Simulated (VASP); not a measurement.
Input of a VASP 6.6.1 run:

INCAR

```
SYSTEM = Cu19Ge
ALGO = Normal ; DIPOL = 0.5 0.5 0.500
EDIFF = 1E-6 ; ENCUT = 520
GGA = PE ; GGA_COMPAT = .FALSE.
IDIPOL = 3 ; ISIF = 2
ISMEAR = 1 ; LASPH = .TRUE.
LCHARG = .FALSE. ; LDIPOL = .TRUE.
LREAL = .FALSE. ; LWAVE = .FALSE.
NBANDS = 128 ; NELM = 120
NELMDL = -8 ; PREC = Accurate
SIGMA = 0.1
```

The input KPOINTS:

```
k-points
0
G
  6 6 1
  0 0 0
```

POSCAR

```
Cu19Ge
1.0
    5.1320870790      0.0000000000      0.0000000000
   -2.5660435395      4.4445177849      0.0000000000
    0.0000000000      0.0000000000     20.3807018978
Cu Ge
19 1
Direct
   -0.0002279087     -0.0001139544      0.2944664581
    1.0000000000      0.5000000000      0.2943917600
    0.5001139544      0.9998860456      0.2944664581
    0.5001139544      0.5002279087      0.2944664581
    0.3333333333      0.1666666667      0.3960155153
    0.3336876396      0.6668438198      0.3962835742
    0.8331561802      0.1663123604      0.3962835742
    0.8331561802      0.6668438198      0.3962835742
    0.6635394042      0.3317697021      0.4983159787
    0.6666666667      0.8333333333      0.4981834085
    0.1682302979      0.3317697021      0.4983159787
    0.1682302979      0.8364605958      0.4983159787
    1.0002365767      1.0001182883      0.6033703129
    0.4998817117      0.4997634233      0.6033703129
    0.4998817117      1.0001182883      0.6033703129
    0.3357517182      0.6678758591      0.7076643207
    0.3333333333      0.1666666667      0.7087835644
    0.8321241409      0.6678758591      0.7076643207
    0.8321241409      0.1642482818      0.7076643207
    1.0000000000      0.5000000000      0.6023038676
```

Potentials or basis: VASP PAW PBE potentials, release 64 (Cu, Ge_d).

Command:

```console
$ cat potpaw_PBE.64/Cu/POTCAR potpaw_PBE.64/Ge_d/POTCAR > POTCAR
$ mpirun -np 1 vasp_std > vasp.out
```

**Question.** Estimate the band gap on the k mesh.

**Answer.** Zero (an odd number of electrons rules out a gap without spin polarisation).

**Question.** What does it give for the largest force?

**Answer.** 0.022 eV/Å.

Forces on the atoms (eV/Å):
```
Cu   0.000  0.000 -0.020
Cu   0.000  0.000 -0.004
Cu   0.000  0.000 -0.020
Cu   0.000  0.000 -0.020
Cu   0.000  0.000  0.001
Cu   0.000  0.000 -0.006
Cu   0.000 -0.001 -0.006
Cu   0.000  0.000 -0.006
Cu  -0.002 -0.001  0.000
Cu   0.000  0.000  0.000
Cu   0.002 -0.001  0.000
Cu   0.000  0.003  0.000
Cu   0.000  0.000  0.004
Cu   0.000  0.000  0.004
Cu   0.000  0.000  0.004
Cu   0.004  0.003  0.021
Cu   0.000  0.000  0.020
Cu  -0.004  0.003  0.021
Cu   0.000 -0.005  0.021
Ge   0.000  0.000 -0.015
```

Cost: the PBE single point behind this (20 atoms in its input) took 23 min of wall time on one MPI rank of virtual AMD Turin. The host was shared with other jobs, which can slow a run.
